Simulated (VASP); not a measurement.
Runs of VASP 6.6.1 on CoO. It takes space group R3m (No. 160, trigonal). Conventional cell: a = 3.204 Å, b = 3.204 Å, c = 7.699 Å, α = 90.00°, β = 90.00°, γ = 120.00°. Co (site symmetry 3m) has 4 O at 1.91 to 1.96 Å within 2.5 Å. O (site symmetry 3m) has 4 Co at 1.91 to 1.96 Å within 2.5 Å. 

```csv
k mesh,cutoff (eV),gap on the mesh (eV),pressure (GPa),moment (μB),largest force (eV/Å)
1 × 1 × 1,520,-,(b),0.00,2.43
12 × 12 × 12,520,none,(a),0.00,0.10
1 × 1 × 1,600,-,-4.7,0.00,2.43
6 × 6 × 6,520,none,-10.1,0.00,0.10
3 × 3 × 3,520,-,-9.9,0.00,0.12
```

Alike in all rows: task single point; level PBEsol; potentials or basis VASP PAW PBE potentials, release 64 (Co, O); spin collinear, antiferromagnetic start; cell as given; smearing gaussian 0.1 eV.

Problem. Fill in the values left out.

Solution. (a) -10.0; (b) -4.6.

Caveats: some runs use coarse meshes; the PAW data sets were made with another functional, which shifts forces and pressure a little; semilocal functionals often make such compounds metallic where correlation or magnetic order opens a gap, which also shifts bond lengths.

A gap of «none» marks levels without a gap at the run's occupations.

Timing: 5 timed runs behind this (PBEsol single point; inputs of 4 atoms) took 45 s to 9.5 min of wall time each (median 2.1 min), on one MPI rank of various Intel Xeon processors. Launch command of the longest: `mpirun -np 1 vasp_std > vasp.out`. The hosts were shared with other jobs.
